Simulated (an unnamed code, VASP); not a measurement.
# BAs in VASP and in the unnamed code

File POSCAR:

```
BAs
1.0
    0.0000000000      2.3885000000      2.3885000000
    2.3885000000      0.0000000000      2.3885000000
    2.3885000000      2.3885000000      0.0000000000
B As
1 1
Direct
    0.0000000000      0.0000000000      0.0000000000
    0.7500000000      0.7500000000      0.7500000000
```

The input INCAR.step1:

```
SYSTEM = BAs
ALGO     = Normal         ! electronic algorithm
EDIFF    = 1E-5           ! SCF threshold, eV
ENCUT    = 420            ! plane-wave cutoff, eV
GGA      = PE             ! functional
GGA_COMPAT= .False.      
ISIF     = 2              ! what is computed and relaxed
ISMEAR   = 0              ! smearing method
LASPH    = .True.         ! aspherical terms in the spheres
LREAL    = .False.        ! projectors in reciprocal space
LWAVE    = .True.         ! write WAVECAR
NBANDS   = 11             ! bands
NELM     = 120            ! most SCF steps
PREC     = Accurate       ! precision mode
SIGMA    = 0.01           ! smearing width, eV
```

Contents of INCAR.step2:

```
SYSTEM = BAs
AEXX     = 0.2            ! exact-exchange fraction
AGGAC    = 0.81         
AGGAX    = 0.72         
ALDAC    = 0.19         
ALGO     = Normal         ! electronic algorithm
EDIFF    = 1E-6           ! SCF threshold, eV
ENCUT    = 420            ! plane-wave cutoff, eV
GGA      = B3             ! functional
GGA_COMPAT= .False.      
ISIF     = 2              ! what is computed and relaxed
ISMEAR   = 0              ! smearing method
ISTART   = 1            
LASPH    = .True.         ! aspherical terms in the spheres
LCHARG   = .True.         ! write CHGCAR
LELF     = .True.         ! ELF
LHFCALC  = .True.         ! exact exchange
LREAL    = .False.        ! projectors in reciprocal space
LVHAR    = .True.       
LWAVE    = .False.        ! write WAVECAR
NBANDS   = 11             ! bands
NELM     = 120            ! most SCF steps
PREC     = Accurate       ! precision mode
PRECFOCK = Normal       
SIGMA    = 0.01           ! smearing width, eV
```

KPOINTS

```
k-points
0
Gamma
  4 4 4
  0 0 0
```

Input for the unnamed code:

```yaml
crystal:
  lattice:
    bravais: fcc
    a: 4.777
  space_group: 216
  atoms:
    - { symbol: B, position: [0.0, 0.0, 0.0] }
    - { symbol: As, position: [0.25, 0.25, 0.75] }
  reduce_to_primitive: true
kpoints:
  mp_grid:
    grid: [4, 4, 4]
hamiltonian:
  xc: b3lyp
scf:
  occupations:
    method: fixed
output:
  eigenvalues: true
```

Alike in both runs: task single point; functional B3LYP; k mesh 4 × 4 × 4; no spin polarisation.

|  | VASP | unnamed code |
| --- | --- | --- |
| version | VASP 6.6.1 | unnamed code |
| potentials or method | VASP PAW PBE potentials, release 64 (B, As), cutoff 420 eV | plane waves, PAW |
| occupations | gaussian, width 0.01 eV | fixed |
| valence electrons in the cell | 8 | 18 |

The unnamed code gave:

| Item | Value |
| --- | --- |
| gap on the k mesh at the Fermi level (eV) | 2.80 |

Question: Which values does VASP return?

Answer: gap on the k mesh at the Fermi level (eV): 2.84.

VASP's potentials were made for PBE, not for B3LYP. VASP's potentials hold 8 valence electrons a cell and the unnamed code's 18, so a difference there can come from the potentials and not from the codes.

The k mesh is coarse, so the values compare programs but aren't converged.
